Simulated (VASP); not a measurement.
Wanted: the native input for a VASP 6.6.1 run.

```yaml
Task: single point
Functional: PBE
Potentials_or_basis: VASP PAW PBE potentials, release 64 (Co, Sn_d)
Cutoff: 520 eV
k_mesh: 12 × 12 × 8
Occupations: gaussian, width 0.1 eV
Spin: no spin polarisation
Dipole_correction: no
Further_INCAR_settings: ALGO = Fast; EDIFF = 1e-06; NBANDS = 44
```

The structure of CoSn lies in POSCAR:

```
CoSn
1.0
    5.4004659819      0.0000000000      0.0000000000
   -2.7002329909      4.6769407326      0.0000000000
    0.0000000000      0.0000000000      4.3132555582
Co Sn
3 3
Direct
    0.0000000000      0.5000000000      0.0000000000
    0.5000000000      0.5000000000      0.0000000000
    0.5000000000      0.0000000000      0.0000000000
    0.6666666667      0.3333333333      0.5000000000
    0.3333333333      0.6666666667      0.5000000000
    0.0000000000      0.0000000000      0.0000000000
```

These files were run (other wordings do the same):

INCAR

```
SYSTEM = CoSn
PREC = Accurate
ENCUT = 520
EDIFF = 1E-6
ISMEAR = 0
SIGMA = 0.1
LREAL = .FALSE.
LASPH = .TRUE.
NELM = 100
ALGO = Fast
ISIF = 2
LWAVE = .FALSE.
LCHARG = .FALSE.
GGA = PE
NBANDS = 44
```

KPOINTS

```
regular mesh
0
G
  12 12 8
  0 0 0
```

Potentials or basis: VASP PAW PBE potentials, release 64 (Co, Sn_d).

Command:

```sh
$ cat potpaw_PBE.64/Co/POTCAR potpaw_PBE.64/Sn_d/POTCAR > POTCAR
$ mpirun -np 1 vasp_std > vasp.out
```

It gave:

```yaml
Pressure: -6.5 GPa
Band_gap_on_the_k_mesh: zero (an odd number of electrons rules out a gap without spin polarisation)
```

Caveat: the cell stands under tension; spin-orbit coupling is left out, which moves the levels of the heavy elements; the run has no spin polarisation.

Run time: 8.6 min on 1 thread of Intel Xeon 8259CL, with other jobs on the host, peak memory 0.48 GiB.
